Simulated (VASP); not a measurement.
Wanted: the native input for a VASP 6.6.1 run.

```
Task                   : single point
Functional             : PBE
Dispersion             : D3(BJ)
Potentials or basis    : VASP PAW PBE potentials, release 64 (I, Mg)
Cutoff                 : 520 eV
k mesh                 : 9 × 9 × 1
Occupations            : gaussian, width 0.05 eV
Spin                   : no spin polarisation
Dipole correction      : yes
Further INCAR settings : ALGO = Normal; EDIFF = 1e-06; NBANDS = 15; NELMDL = -8
```

The structure of MgI2 lies in POSCAR:

```
MgI2
1.0
    4.1311064662      0.0000000000      0.0000000000
   -2.0655532331      3.5776431455      0.0000000000
    0.0000000000      0.0000000000     24.2265088138
I Mg
2 1
Direct
    0.3333333333      0.6666666667      0.1857469450
    0.6666666667      0.3333333333      0.3245723297
    0.0000000000      0.0000000000      0.2551596374
```

These files were run (other wordings do the same):

INCAR

```
SYSTEM = MgI2
  ALGO = Normal
  DIPOL = 0.5 0.5 0.255
  EDIFF = 1E-6
  ENCUT = 520
  GGA = PE
  GGA_COMPAT = .False.
  IDIPOL = 3
  ISIF = 2
  ISMEAR = 0
  IVDW = 12
  LASPH = .True.
  LCHARG = .False.
  LDIPOL = .True.
  LREAL = .False.
  LWAVE = .False.
  NBANDS = 15
  NELM = 120
  NELMDL = -8
  PREC = Accurate
  SIGMA = 0.05
```

KPOINTS

```
k-points
0
Gamma
  9 9 1
  0 0 0
```

Potentials or basis: VASP PAW PBE potentials, release 64 (I, Mg).

The run is started by

```bash
$ cat potpaw_PBE.64/I/POTCAR potpaw_PBE.64/Mg/POTCAR > POTCAR
$ mpirun -np 1 vasp_std > vasp.out
```

It gave:

```
Largest force              : 0.008 eV/Å
Band gap on the k mesh     : 3.68 eV (least direct gap 4.08 eV)
Dispersion energy per atom : -0.235 eV
```

Caveat: spin-orbit coupling is left out, which moves the levels of the heavy elements.

Wall time 2.1 min on 1 thread of Intel(R) Xeon(R) Processor (Emerald Rapids), on a shared host, peak memory 0.46 GiB.
